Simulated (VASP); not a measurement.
Input of a VASP 6.6.1 run:

File INCAR:

```
SYSTEM = Pb
  ALGO = Normal
  EDIFF = 1E-8
  ENCUT = 600
  IBRION = 6
  ISIF = 3
  ISMEAR = -1
  LASPH = .TRUE.
  LCHARG = .FALSE.
  LREAL = .FALSE.
  LWAVE = .FALSE.
  NBANDS = 13
  NELM = 60
  NFREE = 2
  NSW = 1
  POTIM = 0.015
  PREC = Accurate
  SIGMA = 0.08
```

File KPOINTS:

```
k-points
0
G
  20 20 20
  0 0 0
```

POSCAR

```
Pb
1.0
    0.0000000000      2.4255740397      2.4255740397
    2.4255740397      0.0000000000      2.4255740397
    2.4255740397      2.4255740397      0.0000000000
Pb
1
Direct
    0.0000000000      0.0000000000      0.0000000000
```

Potentials or basis: VASP PAW LDA potentials, release 64 (Pb_d).

Launch:

```bash
$ cat potpaw_LDA.64/Pb_d/POTCAR > POTCAR
$ mpirun -np 1 vasp_std > vasp.out
```

**Question.** What does it give for the elastic constants C11, C12, C44?

**Answer.** 65, 55, 21 GPa.

**Question.** Predict the Voigt bulk modulus.

**Answer.** 58 GPa.

Elastic tensor in Voigt notation (GPa, in the Cartesian axes of the cell as first typed):
```
65 55 55  0  0  0
55 65 55  0  0  0
55 55 65  0  0  0
 0  0  0 21  0  0
 0  0  0  0 21  0
 0  0  0  0  0 21
```

On the elastic constants: the cell is under a pressure of 1.1 GPa, the mean of the first three numbers on OUTCAR's first "in kB" line. VASP's IBRION = 6 tables leave the pressure out of the nine constants of the upper-left block (C11, C12, …, C33). This is a convention, and it matters only for a stressed cell: the moduli and the test of stability need the slopes of stress against strain, which include it. So 1.1 GPa was added to those nine, and the others, such as C44, are unchanged. That makes C11 65 GPa in place of 64, and the Voigt bulk modulus 58 GPa in place of 57.

Caveat: the cell is under stress, which shifts elastic constants.

The LDA elastic-constant run behind this took 1.9 h of wall time on one MPI rank of Intel Xeon 8259CL. The host was shared, so the time is rough.
